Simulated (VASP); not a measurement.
Runs of VASP 6.6.1 on Al. The structure is that of space group Fm-3m (No. 225), or close to it. The cells are those of the table. 

```csv
cell,gap on the mesh (eV),pressure (GPa)
"a = 2.349 Å, angles 60.0°, 1 atom",none,148.7
"a = 2.817 Å, angles 60.0°, 1 atom",none,(a)
"a = 2.699 Å, angles 60.0°, 1 atom",none,14.7
"a = 2.126 Å, angles 60.0°, 1 atom",none,414.5
```

Alike in all rows: task single point; level LDA; potentials or basis VASP PAW LDA potentials, release 64 (Al); no spin polarisation; k mesh 16 × 16 × 16; cutoff (eV) 500; smearing fermi-dirac 0.08 eV.

Q: Estimate the missing entries.

A: (a) 0.1.

Caveats: the cell stands under pressure (at least some runs).

A gap of «none» marks levels without a gap at the run's occupations.

Run times: 4 timed runs behind this (LDA single point) took 3.6 to 8.7 s of wall time each, on one MPI rank of Intel Xeon (Emerald Rapids) or Intel Xeon 8481C. Launch command: `mpirun -np 1 vasp_std > vasp.out`. The hosts were shared with other jobs.
